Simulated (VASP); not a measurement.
**Ga: single point with PBE**

Ga:

```
Ga
1.0
     2.98565    0.00000    0.00000
    -1.49283    2.58565    0.00000
     0.00000    0.00000    4.94564
Ga
2
Direct
  0.66667 0.33333 0.25006
  0.33333 0.66667 0.74994
```

This isn't the form of Ga at room conditions, which is orthorhombic.

- Program: VASP 6.6.1
- Task: single point
- Functional: PBE
- Potentials or basis: VASP PAW PBE potentials, release 64 (Ga_d)
- Cutoff: 520 eV
- k mesh: 24 × 24 × 12
- Occupations: gaussian, width 0.1 eV
- Spin: no spin polarisation

- Pressure: 0.0 GPa
- Band gap on the k mesh: zero (bands 13 and 14 overlap by 7.23 eV)

Levels at points of the mesh, in eV from the Fermi level:
```csv
k point,band 10,band 11,band 12,band 13,band 14,band 15,band 16,band 17
"(0.00, 0.00, 0.00)",-14.69,-10.96,-5.13,-3.97,9.80,9.80,11.70,11.70
"(0.50, 0.00, 0.00)",-14.66,-5.52,-4.76,0.25,0.48,1.05,3.12,5.04
"(0.00, 0.00, 0.50)",-14.73,-9.39,-9.38,3.31,3.31,10.92,10.92,10.93
"(0.50, 0.00, 0.50)",-14.66,-4.03,-4.03,-3.09,-3.09,6.66,6.67,7.16
```

Run time: 4.9 min on 1 thread of Intel(R) Xeon(R) Platinum 8488C (Sapphire Rapids), with other jobs on the host, peak memory 0.48 GiB.
